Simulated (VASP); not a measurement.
MgSe (CsCl type), 2 atoms in the cell. It takes space group Pm-3m (No. 221, cubic). The conventional cell has a = 3.229 Å, b = 3.229 Å, c = 3.229 Å, α = 90.00°, β = 90.00°, γ = 90.00°. Mg (site symmetry m-3m) has 8 Se at 2.80 Å and 6 Mg at 3.23 Å within 3.7 Å. Within 3.7 Å of Se (site symmetry m-3m) lie 8 Mg at 2.80 Å and 6 Se at 3.23 Å. 

```yaml
Program: VASP 6.6.1
Task: single point
Functional: PBE
Potentials_or_basis: VASP PAW PBE potentials, release 64 (Mg, Se)
Cutoff: 600 eV
k_mesh: 14 × 14 × 14
Occupations: fermi-dirac, width 0.08 eV
Spin: no spin polarisation
Dipole_correction: no
Further_INCAR_settings: ALGO = Normal; EDIFF = 1e-06; NBANDS = 11
```

Potentials or basis: VASP PAW PBE potentials, release 64 (Mg, Se).

Launch:

```console
$ cat potpaw_PBE.64/Mg/POTCAR potpaw_PBE.64/Se/POTCAR > POTCAR
$ mpirun -np 1 vasp_std > vasp.out
```

Hardware: 1 thread of Intel Xeon 8259CL, on a shared host.

Q: Estimate the wall time of this run.

A: It took 55 s on 1 thread of Intel Xeon 8259CL, on a shared host, peak memory 0.2 GiB. Counts: scf iterations 11, k points 120.
